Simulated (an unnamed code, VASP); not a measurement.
## One calculation of BP, two programs

The input INCAR:

```
PREC     = Accurate       # precision mode
ENCUT    = 420            # plane-wave cutoff, eV
EDIFF    = 1E-6           # SCF threshold, eV
ISMEAR   = 0              # smearing method
SIGMA    = 0.02           # smearing width, eV
LREAL    = False          # projectors in reciprocal space
LASPH    = True           # aspherical terms in the spheres
NELM     = 120            # most SCF steps
ALGO     = Normal         # electronic algorithm
ISIF     = 2              # what is computed and relaxed
LWAVE    = False          # write WAVECAR
LCHARG   = False          # write CHGCAR
LDIPOL   = True         
IDIPOL   = 3            
DIPOL    = 0.5 0.5 0.500
GGA      = CA             # functional
NBANDS   = 11             # bands
GGA_COMPAT= False        
NELMDL   = -8
```

KPOINTS

```
Automatic mesh
0
Gamma
  12 12 1
```

File POSCAR:

```
BP
1.0
    2.9410000000      0.0000000000      0.0000000000
   -1.4705000000      2.5469807125      0.0000000000
    0.0000000000      0.0000000000     28.0000000000
B P
1 1
Direct
    0.3333333333      0.6666666667      0.5178571429
    0.6666666667      0.3333333333      0.4821428571
```

Input for the unnamed code:

```yaml
crystal:
  lattice:
    - [2.941, 0.0, 0.0]
    - [-1.4705, 2.5469807125, 0.0]
    - [0.0, 0.0, 28.0]
  atoms:
    - { symbol: B, position: [0.3333333333, 0.6666666667, 0.5178571429] }
    - { symbol: P, position: [0.6666666667, 0.3333333333, 0.4821428571] }
  periodic: [true, true, false]
basis:
  ecutwfc: 420
kpoints:
  mp_grid: { grid: [12, 12, 1] }
hamiltonian:
  xc: lda
scf:
  occupations: { method: gaussian, width: 0.02 }
output:
  forces: true
  stress: true
  eigenvalues: true
```

Alike in both runs: task single point; functional LDA; k mesh 12 × 12 × 1; occupations gaussian, width 0.02 eV; no spin polarisation.

|  | VASP | unnamed code |
| --- | --- | --- |
| version | VASP 6.6.1 | unnamed code |
| potentials or method | VASP PAW LDA potentials, release 64 (B, P), cutoff 420 eV | scalar-relativistic, plane waves, PAW |
| valence electrons in the cell | 8 | 8 |

```csv
,VASP,unnamed code,unnamed code less VASP
gap on the k mesh at the Fermi level (eV),none,none,-
rms of the force components (eV/Å),2.105,2.098,-0.0066
```

LDA's correlation is that of Perdew and Zunger in VASP and of Perdew and Wang (1992) in the unnamed code. Atom by atom the forces differ by 0.007 eV/Å (rms over components). A gap of «none» marks a metal or a gap that the smearing closes.

How long it took:

|  | unnamed code | VASP |
| --- | --- | --- |
| wall time | 3.4 s | not given |
| run on | 1 thread | 1 core |
| processor | Intel Xeon Platinum 8375C (Ice Lake) | Intel Xeon 8259CL |
| launch command | `dft run input.yaml --threads 1 --pin off --max-ram 3072MiB --backend cpu --events-out ev --progress --plain --runs-dir out` | `mpirun -np 1 vasp_std > vasp.out` |

Each time is that of a single run on a shared host, so it is rough. A time includes anything else that the run computed. The unnamed code was a development build.
